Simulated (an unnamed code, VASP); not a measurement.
**Ba2SeO in VASP and in the unnamed code**

```
CELL_PARAMETERS angstrom
2.18279 1.26023 7.29655
-2.18279 1.26023 7.29655
0.00000 -2.52047 7.29655
ATOMIC_POSITIONS crystal
O 0.00000 0.00000 0.00000
Se 0.50000 0.50000 0.50000
Ba 0.26308 0.26308 0.26308
Ba 0.73692 0.73692 0.73692
```

Alike in both runs: task single point; functional PBE; k mesh 6 × 6 × 6; no spin polarisation.

|  | VASP | unnamed code |
| --- | --- | --- |
| version | VASP 6.6.1 | unnamed code |
| potentials or method | VASP PAW PBE potentials, release 64 (O, Se, Ba_sv) | plane waves, PAW |
| plane-wave cutoff (eV) | 520 | 420 |
| occupations | gaussian, width 0.01 eV | fixed |
| valence electrons in the cell | 32 | 42 |

```csv
,VASP,unnamed code,unnamed code less VASP
gap on the k mesh at the Fermi level (eV),1.75,1.85,+0.093
pressure (GPa),-1.8,-2.5,-0.69
"traceless stress, the component that is largest in VASP (GPa)",-0.09,-0.10,-0.007
rms of the force components (eV/Å),0.057,0.051,-0.0068
```

Atom by atom the forces differ by 0.007 eV/Å (rms over components). VASP's potentials hold 32 valence electrons a cell and the unnamed code's 42, so a difference there can come from the potentials and not from the codes.

Neither program's run includes spin-orbit coupling.

Run times:

- unnamed code: 3.5 s of wall time on 2 threads of an Arm Neoverse V1, started by `dft run input.yaml --threads 2 --pin off --max-ram 2764MiB --backend cpu --events-out ev --progress --plain --runs-dir out`.

Each time is that of a single run on a host shared with other jobs, which can slow it. A run may also have computed things that aren't shown. The unnamed code was a development build. These times show the scale of the cost.
